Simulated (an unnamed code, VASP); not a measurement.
Two plane-wave programs on Yb3Be2

Contents of INCAR:

```
SYSTEM = Yb3Be2
PREC     = Accurate       ! precision mode
ENCUT    = 600            ! plane-wave cutoff, eV
EDIFF    = 1E-7           ! SCF threshold, eV
ISMEAR   = 0              ! smearing method
SIGMA    = 0.1            ! smearing width, eV
LREAL    = .FALSE.        ! projectors in reciprocal space
LASPH    = .TRUE.         ! aspherical terms in the spheres
NELM     = 80             ! most SCF steps
ALGO     = Normal         ! electronic algorithm
ISIF     = 3              ! what is computed and relaxed
LWAVE    = .FALSE.        ! write WAVECAR
LCHARG   = .FALSE.        ! write CHGCAR
GGA      = PE             ! functional
IBRION   = 2              ! ionic algorithm
NSW      = 90             ! ionic steps
EDIFFG   = -0.04          ! ionic threshold
```

File KPOINTS:

```
regular mesh
0
G
  4 4 4
  0 0 0
```

POSCAR

```
Yb3Be2
1.0
    4.7133356100      0.0000000000      0.0000000000
    0.0000000000      4.7133356100      0.0000000000
    0.0000000000      0.0000000000      4.7133356100
Yb Be
3 2
Direct
    0.0000000000      0.5000000000      0.5000000000
    0.5000000000      0.0000000000      0.5000000000
    0.5000000000      0.5000000000      0.0000000000
    0.0000000000      0.0000000000      0.0000000000
    0.5000000000      0.5000000000      0.5000000000
```

Input for the unnamed code:

```yaml
crystal:
  lattice:
    - [4.71333561, 0.0, 0.0]
    - [0.0, 4.71333561, 0.0]
    - [0.0, 0.0, 4.71333561]
  atoms:
    - { symbol: Yb, position: [0.0, 0.5, 0.5] }
    - { symbol: Yb, position: [0.5, 0.0, 0.5] }
    - { symbol: Yb, position: [0.5, 0.5, 0.0] }
    - { symbol: Be, position: [0.0, 0.0, 0.0] }
    - { symbol: Be, position: [0.5, 0.5, 0.5] }
basis:
  ecutwfc: 420
kpoints:
  mp_grid: { grid: [4, 4, 4] }
hamiltonian:
  xc: pbe
scf:
  occupations: { method: gaussian, width: 0.1 }
  lower_state_search: "off"
output:
  forces: true
  stress: true
  eigenvalues: true
relax:
  adjacent_minimum: "off"
  f_tol: 0.04
  max_steps: 70
  cell: { stress_tol: 0.4 }
```

Alike in both runs: task relaxation of cell and atoms; functional PBE; k mesh 4 × 4 × 4; occupations gaussian, width 0.1 eV; no spin polarisation.

|  | VASP | unnamed code |
| --- | --- | --- |
| version | VASP 6.6.1 | unnamed code |
| potentials or method | VASP PAW PBE potentials, release 64 (Yb, Be) | scalar-relativistic, plane waves, PAW |
| plane-wave cutoff (eV) | 600 | 420 |
| valence electrons in the cell | 76 | 76 |

The unnamed code gave:

```
gap on the k mesh at the Fermi level, each at its own relaxed structure (eV)  : none
relaxed volume (Å³/atom)                                                      : 28.21
relaxed length of the cell vector where the two differ most in proportion (Å) : 5.206
```

Q: Which values does VASP return?

A: gap on the k mesh at the Fermi level, each at its own relaxed structure (eV): none; relaxed volume (Å³/atom): 28.06; relaxed length of the cell vector where the two differ most in proportion (Å): 5.196.

A gap of «none» marks a metal or a gap that the smearing closes.

Spin-orbit coupling is off throughout. Noted on VASP's run: the volume moved by over 15 %.

Cost of the runs:

|  | unnamed code | VASP |
| --- | --- | --- |
| wall time | 21 s | not given |
| run on | 1 thread | 1 core |
| processor | Arm Neoverse V1 | Intel Xeon Platinum 8259CL (Skylake/Cascade Lake) |
| launch command | `dft run input.yaml --threads 1 --pin off --max-ram 2048MiB --backend cpu --events-out ev --progress --plain --runs-dir out` | `mpirun -np 1 vasp_std > vasp.out` |

Each run was timed once on a host shared with other jobs, which can slow it. The unnamed code's time covers its whole relaxation, of 5 steps. The unnamed code was a development build.
